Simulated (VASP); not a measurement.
# HfS2 in VASP: single point with PBE+D4

Aim: the single point of HfS2 with PBE+D4.

All numbers are computed with VASP 6.6.1; they aren't measurements. Logs are shortened: lines on timing, memory, paths and dates and some standing lists are left out, and cuts for length are marked.

## (1) The cell of the first run

The cell holds a slab with vacuum, 3 atoms: a = 3.643 Å, b = 3.643 Å, c = 24.040 Å, α = 90.00°, β = 90.00°, γ = 120.00°.

## (2) Single point, PBE+D4

Contents of INCAR:

```
SYSTEM = HfS2
ALGO = Normal
DIPOL = 0.5 0.5 0.623
EDIFF = 1E-6
ENCUT = 400
GGA = PE
GGA_COMPAT = .FALSE.
IDIPOL = 3
ISIF = 2
ISMEAR = 0
IVDW = 13
LASPH = .TRUE.
LCHARG = .FALSE.
LDIPOL = .TRUE.
LREAL = .FALSE.
LWAVE = .FALSE.
NBANDS = 18
NELM = 120
NELMDL = -8
PREC = Accurate
SIGMA = 0.04
```

Contents of KPOINTS:

```
k-points
0
G
  12 12 1
  0 0 0
```

Contents of POSCAR:

```
HfS2
1.0
    3.6429136821      0.0000000000      0.0000000000
   -1.8214568411      3.1548557925      0.0000000000
    0.0000000000      0.0000000000     24.0400000000
S Hf
2 1
Direct
    0.0000000000      0.0000000000      0.5630940150
    0.6666666667      0.3333333333      0.6830989616
    0.3333333333      0.6666666667      0.6230774495
```

Potentials or basis: VASP PAW PBE potentials, release 64 (S, Hf_pv).

Run with:

```
> cat potpaw_PBE.64/S/POTCAR potpaw_PBE.64/Hf_pv/POTCAR > POTCAR
> mpirun -np 1 vasp_std > vasp.out
```

OUTCAR:

```text
SYSTEM = HfS2
   EDIFF = 1E-6
   ENCUT = 400
   GGA = PE
   ISIF = 2
   ISMEAR = 0
   IVDW = 13
   LASPH = .TRUE.
   LREAL = .FALSE.
   NELM = 120
   NELMDL = -8
   PREC = Accurate

 ion  position               nearest neighbor table
   1  0.000  0.000  0.563-   3 2.55   3 2.55   3 2.55
   2  0.667  0.333  0.683-   3 2.55   3 2.55   3 2.55
   3  0.333  0.667  0.623-   1 2.55   1 2.55   1 2.55   2 2.55   2 2.55   2 2.55

  LATTYP: Found a hexagonal cell.
 ALAT       =     3.6429136821
 C/A-ratio  =     6.5991132642

  Lattice vectors:

 A1 = (   3.6429136821,   0.0000000000,   0.0000000000)
 A2 = (  -1.8214568411,   3.1548557925,   0.0000000000)
 A3 = (   0.0000000000,   0.0000000000,  24.0400000000)

Analysis of symmetry for initial positions (statically):
=====================================================================
 Subroutine PRICEL returns:
 Original cell was already a primitive cell.

 Routine SETGRP: Setting up the symmetry group for a
 hexagonal supercell.

 Subroutine GETGRP returns: Found  6 space group operations
 (whereof  6 operations were pure point group operations)
 out of a pool of 24 trial point group operations.

The static configuration has the point symmetry C_3v.

Analysis of symmetry for dynamics (positions and initial velocities):
=====================================================================
 Subroutine PRICEL returns:
 Original cell was already a primitive cell.

 Routine SETGRP: Setting up the symmetry group for a
 hexagonal supercell.

 Subroutine GETGRP returns: Found  6 space group operations
 (whereof  6 operations were pure point group operations)
 out of a pool of 24 trial point group operations.

The dynamic configuration has the point symmetry C_3v.

 Subroutine INISYM returns: Found  6 space group operations
 (whereof  6 operations are pure point group operations),
 and found     1 'primitive' translations

----------------------------------------------------------------------------------------

                                     Primitive cell

  volume of cell :     276.2885

  direct lattice vectors                    reciprocal lattice vectors
     3.642913682  0.000000000  0.000000000     0.274505543  0.158485849  0.000000000
    -1.821456841  3.154855792  0.000000000     0.000000000  0.316971699  0.000000000
     0.000000000  0.000000000 24.040000000     0.000000000  0.000000000  0.041597338

  length of vectors
     3.642913682  3.642913682 24.040000000     0.316971699  0.316971699  0.041597338

  position of ions in fractional coordinates (direct lattice)
     0.000000000  0.000000000  0.563094015
     0.666666667  0.333333333  0.683098962
     0.333333333  0.666666667  0.623077450

  ion indices of the primitive-cell ions
   primitive index   ion index
                 1           1
                 2           2
                 3           3

----------------------------------------------------------------------------------------

 KPOINTS: k-points

Automatic generation of k-mesh.
 Grid dimensions read from file:
 generate k-points for:   12   12    1

 Generating k-lattice:

  Cartesian coordinates                     Fractional coordinates (reciprocal lattice)
     0.022875462  0.013207154  0.000000000     0.083333333 -0.000000000  0.000000000
     0.000000000  0.026414308  0.000000000     0.000000000  0.083333333  0.000000000
     0.000000000  0.000000000  0.041597338     0.000000000  0.000000000  1.000000000

  Length of vectors
     0.026414308  0.026414308  0.041597338

  Shift w.r.t. Gamma in fractional coordinates (k-lattice)
     0.000000000  0.000000000  0.000000000

 Subroutine IBZKPT returns following result:
 ===========================================

 Found     19 irreducible k-points:

 Following reciprocal coordinates:
            Coordinates               Weight
  0.000000  0.000000  0.000000      1.000000
  0.083333  0.000000  0.000000      6.000000
  0.166667  0.000000  0.000000      6.000000
  0.250000  0.000000  0.000000      6.000000
  0.333333 -0.000000  0.000000      6.000000
  0.416667  0.000000  0.000000      6.000000
[... 11 lines left out ...]
  0.333333  0.250000  0.000000     12.000000
  0.333333  0.333333  0.000000      2.000000
   k-points           NKPTS =     19   k-points in BZ     NKDIM =     19   number of bands    NBANDS=     18
   number of dos      NEDOS =    301   number of ions     NIONS =      3
   total plane-waves  NPLWV =  92160
   dimension x,y,z NGX =    24 NGY =   24 NGZ =  160
   dimension x,y,z NGXF=    48 NGYF=   48 NGZF=  320
   ions per type =               2   1
   NGX,Y,Z   is equivalent  to a cutoff of  10.95, 10.95, 11.06 a.u.
   NGXF,Y,Z  is equivalent  to a cutoff of  21.91, 21.91, 22.13 a.u.
 SYSTEM =  HfS2
   PREC   = accura    normal or accurate (medium, high low for compatibility)
   ISTART =      0    job   : 0-new  1-cont  2-samecut
   ICHARG =      2    charge: 1-file 2-atom 10-const
   ISPIN  =      1    spin polarized calculation?
   LNONCOLLINEAR =      F non collinear calculations
   LSORBIT =      F    spin-orbit coupling
   LASPH  =      T    aspherical Exc in radial PAW
   ENCUT  =  400.0 eV  29.40 Ry    5.42 a.u.   5.94  5.94 39.20*2*pi/ulx,y,z
   NELM   =    120;   NELMIN=  2; NELMDL= -8     # of ELM steps
   EDIFF  = 0.1E-05   stopping-criterion for ELM
   LREAL  =      F    real-space projection
   EDIFFG = 0.1E-04   stopping-criterion for IOM
   NSW    =      0    number of steps for IOM
   IBRION =     -1    ionic relax: 0-MD 1-quasi-New 2-CG
   NFREE  =      0    steps in history (QN), initial steepest desc. (CG)
   ISIF   =      2    stress and relaxation
   ISYM   =      2    0-nonsym 1-usesym 2-fastsym
   POTIM  = 0.5000    time-step for ionic-motion
   TEBEG  =    0.0;   TEEND  =   0.0 temperature during run
   PSTRESS=    0.0 pullay stress
   NELECT =      22.0000    total number of electrons
   NUPDOWN=      -1.0000    fix difference up-down
   EMIN   =  10.00;   EMAX   =-10.00  energy-range for DOS
   EFERMI =   0.00;   METHOD = LEGACY
   ISMEAR =     0;   SIGMA  =   0.04  broadening in eV -4-tet -1-fermi 0-gaus
   EFERMI_NEDOS =   21; number of points for ismear=-14 and -15
   IALGO  =     38    algorithm
   IMIX   =      4    mixing-type and parameters
     AMIX     =   0.40;   BMIX     =  1.00
     AMIX_MAG =   1.60;   BMIX_MAG =  1.00
  volume/ion in A,a.u.               =      92.10       621.50
  Fermi-wavevector in a.u.,A,eV,Ry     =   0.704306  1.330946  6.749130  0.496047
  Thomas-Fermi vector in A             =   1.789512
   LORBIT       =      0    0 simple, 1 ext, 2 COOP (PROOUT), +10 PAW based schemes
   GGA     = PE    functional components
   LHFCALC =     F    Hartree Fock is set to
   AEXX    =    0.0000 exact exchange contribution
   IVDW    =    13    specifies the selected vdW correction
   LEPSILON=     F    determine dielectric tensor
   LRPA    =     F    only Hartree local field effects (RPA)
 non-spin polarized calculation
 Gauss-broadening in eV      SIGMA  =   0.04
  energy-cutoff  :      400.00
  volume of cell :      276.29
 maximum number of plane-waves:      5070
 NGX is ok and might be reduce to    24
   NGX = 11   NGY = 11   NGZ = 79

 dipolmoment           0.000000      0.000000     -0.000001 electrons x Angstroem

 number of electron      22.0000004 magnetization

 dipolmoment           0.000000      0.000000      0.000192 electrons x Angstroem

 Free energy of the ion-electron system (eV)
  ---------------------------------------------------
  ext. energy  EPLUGINS =         0.00000000
  ---------------------------------------------------
  free energy    TOTEN  =       -22.92267738 eV

  energy without entropy =      -22.92267738  energy(sigma->0) =      -22.92267738

 E-fermi :  -3.8884     XC(G=0):  -2.7536

 val. band max:       -4.0832636607   @ k =   0.0000   0.0000   0.0000
 cond. band min:      -2.7686502631   @ k =   0.5000   0.0000   0.0000
 fundamental gap:      1.3146133976
 Fermi energy:        -3.8883956906

 k-point     1 :       0.0000    0.0000    0.0000
  band No.  band energies     occupation
      1     -34.7385      2.00000
      2     -34.6277      2.00000
      3     -34.6277      2.00000
      4     -16.8607      2.00000
      5     -15.4678      2.00000
      6      -8.0939      2.00000
[... 10 lines left out ...]
     17       1.6753      0.00000
     18       1.9193      0.00000

 k-point     2 :       0.0833    0.0000    0.0000
  band No.  band energies     occupation
      1     -34.7361      2.00000
      2     -34.6402      2.00000
      3     -34.6305      2.00000
      4     -16.7815      2.00000
      5     -15.4737      2.00000
      6      -8.0070      2.00000
[... 10 lines left out ...]
     17       1.6288      0.00000
     18       2.0880      0.00000

 k-point     3 :       0.1667    0.0000    0.0000
  band No.  band energies     occupation
      1     -34.7296      2.00000
      2     -34.6743      2.00000
      3     -34.6382      2.00000
      4     -16.5588      2.00000
      5     -15.4888      2.00000
      6      -7.7755      2.00000
[... 10 lines left out ...]
     17       2.0737      0.00000
     18       2.4879      0.00000

 k-point     4 :       0.2500    0.0000    0.0000
  band No.  band energies     occupation
      1     -34.7236      2.00000
      2     -34.7175      2.00000
      3     -34.6487      2.00000
      4     -16.2407      2.00000
      5     -15.5022      2.00000
      6      -7.6414      2.00000
[... 270 lines left out ...]
      4     -15.5368      2.00000
      5     -15.5030      2.00000
      6      -8.0031      2.00000
[... 10 lines left out ...]
     17       3.8131      0.00000
     18       3.9940      0.00000

 k-point    18 :       0.3333    0.2500    0.0000
  band No.  band energies     occupation
      1     -34.7777      2.00000
      2     -34.7245      2.00000
      3     -34.6992      2.00000
      4     -15.5083      2.00000
      5     -15.3859      2.00000
      6      -8.0824      2.00000
[... 10 lines left out ...]
     17       3.7963      0.00000
     18       4.2289      0.00000

 k-point    19 :       0.3333    0.3333    0.0000
  band No.  band energies     occupation
      1     -34.7549      2.00000
      2     -34.7548      2.00000
      3     -34.6982      2.00000
      4     -15.4230      2.00000
      5     -15.4195      2.00000
      6      -7.7766      2.00000
[... 10 lines left out ...]
     17       3.9032      0.00000
     18       5.0657      0.00000

------------------------ aborting loop because EDIFF is reached ----------------------------------------

 vacuum level on the upper side and lower side of the slab       (xc-potential included)        -0.011        -0.014

  DFT-D4 for vdW energy calculation

  Edisp (eV):   -0.58252

  FORCE on cell =-STRESS in cart. coord.  units (eV):
  Direction    XX          YY          ZZ          XY          YZ          ZX
  --------------------------------------------------------------------------------------
  -------------------------------------------------------------------------------------
  Total      -0.60027    -0.60027    -0.19497     0.00000     0.00000     0.00000
  in kB      -3.48095    -3.48095    -1.13061     0.00000     0.00000     0.00000
  external pressure =       -2.70 kB  Pullay stress =        0.00 kB

 VOLUME and BASIS-vectors are now :
 -----------------------------------------------------------------------------
  energy-cutoff  :      400.00
  volume of cell :      276.29
      direct lattice vectors                 reciprocal lattice vectors
     3.642913682  0.000000000  0.000000000     0.274505543  0.158485849  0.000000000
    -1.821456841  3.154855792  0.000000000     0.000000000  0.316971699  0.000000000
     0.000000000  0.000000000 24.040000000     0.000000000  0.000000000  0.041597338

 POSITION                                       TOTAL-FORCE (eV/Angst)
 -----------------------------------------------------------------------------------
      0.00000      0.00000     13.53678         0.000000      0.000000      0.056963
      1.82146      1.05162     16.42170        -0.000000     -0.000000     -0.065093
     -0.00000      2.10324     14.97878        -0.000000      0.000000      0.008130
 -----------------------------------------------------------------------------------
    total drift:                               -0.000000      0.000000      0.000087

  FREE ENERGIE OF THE ION-ELECTRON SYSTEM (eV)
  ---------------------------------------------------
  free  energy   TOTEN  =       -23.5051974903 eV

  energy  without entropy=      -23.5051974903  energy(sigma->0) =      -23.50519749

 vacuum level on the upper side and lower side of the slab         2.247         2.246
```

Run time: 1.7 min. Hardware: 1 thread of Intel Xeon 8481C, shared host; peak memory 0.29 GiB.

Results:

```
Free energy                : -23.5052 eV
Largest force              : 0.065 eV/Å
Band gap on the k mesh     : 1.31 eV (least direct gap 2.09 eV)
Dispersion energy per atom : -0.194 eV
```

Forces on the atoms (eV/Å):
```
S    0.000  0.000  0.057
S    0.000  0.000 -0.065
Hf   0.000  0.000  0.008
```

Caveat: spin-orbit coupling is left out, which moves the levels of the heavy elements.
